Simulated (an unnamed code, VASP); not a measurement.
**One calculation of BaMg3S4, two programs**

```xyz
8
Lattice="5.6696 0.0000 0.0000 0.0000 5.6696 0.0000 0.0000 0.0000 5.6696" Properties=species:S:1:pos:R:3 pbc="T T T"
Mg    2.8348    0.0000    0.0000
Mg    0.0000    2.8348    0.0000
Mg    0.0000    0.0000    2.8348
S     0.0000    2.8348    2.8348
S     2.8348    0.0000    2.8348
S     2.8348    2.8348    0.0000
S     0.0000    0.0000    0.0000
Ba    2.8348    2.8348    2.8348
```

Alike in both runs: task single point; functional r2SCAN; k mesh 4 × 4 × 4; no spin polarisation.

|  | VASP | unnamed code |
| --- | --- | --- |
| version | VASP 6.6.1 | unnamed code |
| potentials or method | VASP PAW PBE potentials, release 64 (Mg, S, Ba_sv) | plane waves, PAW |
| plane-wave cutoff (eV) | 520 | 500 |
| occupations | gaussian, width 0.01 eV | fixed |
| valence electrons in the cell | 40 | 64 |

```csv
,VASP,unnamed code,unnamed code less VASP
gap on the k mesh at the Fermi level (eV),1.76,1.84,+0.079
pressure (GPa),0.5,0.0,-0.48
```

VASP's potentials were made for PBE, not for r2SCAN. VASP's potentials hold 40 valence electrons a cell and the unnamed code's 64, so a difference there can come from the potentials and not from the codes.

Spin-orbit coupling is off throughout.

Time and hardware:

- unnamed code: 4.3 s of wall time on 2 threads of an Intel Xeon 6975P-C (Granite Rapids), started by `dft run input.yaml --threads 2 --pin off --max-ram 3686MiB --backend cpu --events-out ev --progress --plain --runs-dir out`.

Each time is that of a single run on a shared host, so it is rough. A time includes anything else that the run computed. The unnamed code was a development build.
